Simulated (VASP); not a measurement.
A run of VASP 6.6.1 is set up as follows.

File INCAR:

```
PREC = Accurate
ENCUT = 820
EDIFF = 1E-6
ISMEAR = -1
SIGMA = 0.05
LREAL = False
LASPH = True
NELM = 120
ALGO = Normal
ISIF = 2
LWAVE = False
LCHARG = False
GGA = PE
NBANDS = 33
GGA_COMPAT = False
```

KPOINTS

```
regular mesh
0
Gamma
  8 8 5
```

Contents of POSCAR:

```
CuO
1.0
    2.4384360000     -1.7819360000      0.0000000000
    2.4384360000      1.7819360000      0.0000000000
   -0.8949765294      0.0000000000      5.0594363927
Cu O
2 2
Direct
    0.4942436000     -0.0057478223      0.5018504276
   -0.0057478223      0.4942436000      0.0018504276
    0.4405777748      0.5479264475      0.7518495724
    0.5479264475      0.4405777748      0.2518495724
```

Potentials or basis: VASP PAW PBE potentials, release 64 (Cu_sv_GW, O).

Launch:

```sh
$ cat potpaw_PBE.64/Cu_sv_GW/POTCAR potpaw_PBE.64/O/POTCAR > POTCAR
$ mpirun -np 1 vasp_std > vasp.out
```

Predict the largest force.

0.010 eV/Å.

Predict the pressure.

-4.3 GPa.

Stress tensor (GPa, compression positive):
```
-8.80  0.00  2.35
 0.00 -1.36  0.00
 2.35  0.00 -2.84
```

Caveat: the stress differs along the axes, from -9 to -1 GPa.

Time and hardware: the PBE single point behind this (4 atoms in its input) needed 3.9 min of wall time on one MPI rank of Intel Xeon Platinum 8488C (Sapphire Rapids). The host was shared with other jobs, which can slow a run.
